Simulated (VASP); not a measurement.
Set up this calculation in VASP 6.6.1, as the native input.

```
Task                   : single point
Functional             : PBE
Potentials or basis    : VASP PAW PBE potentials, release 64 (Ge_d)
Cutoff                 : 520 eV
k mesh                 : 7 × 7 × 7
Occupations            : fermi-dirac, width 0.05 eV
Spin                   : no spin polarisation
Dipole correction      : no
Further INCAR settings : ALGO = Normal; EDIFF = 1e-07; NBANDS = 36
```

The structure of Ge lies in POSCAR:

```
Ge
1.0
    0.0000000000      2.8663720339      5.0813306433
    2.6128421258      0.0000000000      5.0813306433
    2.6128421258      2.8663720339      0.0000000000
Ge
4
Direct
    0.7264900000      0.2735100000      0.7264900000
    0.2735100000      0.7264900000      0.2735100000
    0.2181330000      0.2181330000      0.7818670000
    0.7818670000      0.7818670000      0.2181330000
```

One way to write it, as run:

INCAR

```
SYSTEM = Ge
PREC     = Accurate       ! precision mode
ENCUT    = 520            ! plane-wave cutoff, eV
EDIFF    = 1E-7           ! SCF threshold, eV
ISMEAR   = -1             ! smearing method
SIGMA    = 0.05           ! smearing width, eV
LREAL    = .False.        ! projectors in reciprocal space
LASPH    = .True.         ! aspherical terms in the spheres
NELM     = 80             ! most SCF steps
ALGO     = Normal         ! electronic algorithm
ISIF     = 2              ! what is computed and relaxed
LWAVE    = .False.        ! write WAVECAR
LCHARG   = .True.         ! write CHGCAR
GGA      = PE             ! functional
LELF     = .True.         ! ELF
LVHAR    = .True.       
NBANDS   = 36             ! bands
```

KPOINTS

```
Automatic mesh
0
Gamma
  7 7 7
  0 0 0
```

Potentials or basis: VASP PAW PBE potentials, release 64 (Ge_d).

The run is started by

```sh
$ cat potpaw_PBE.64/Ge_d/POTCAR > POTCAR
$ mpirun -np 1 vasp_std > vasp.out
```

Results of the run:

```yaml
Pressure: 1.5 GPa
Largest_force: 0.073 eV/Å
Band_gap_on_the_k_mesh: zero (bands 28 and 29 overlap by 2.74 eV)
```

It took 3.7 min on 1 thread of Intel Xeon 6975P-C (shared host), peak memory 0.3 GiB.
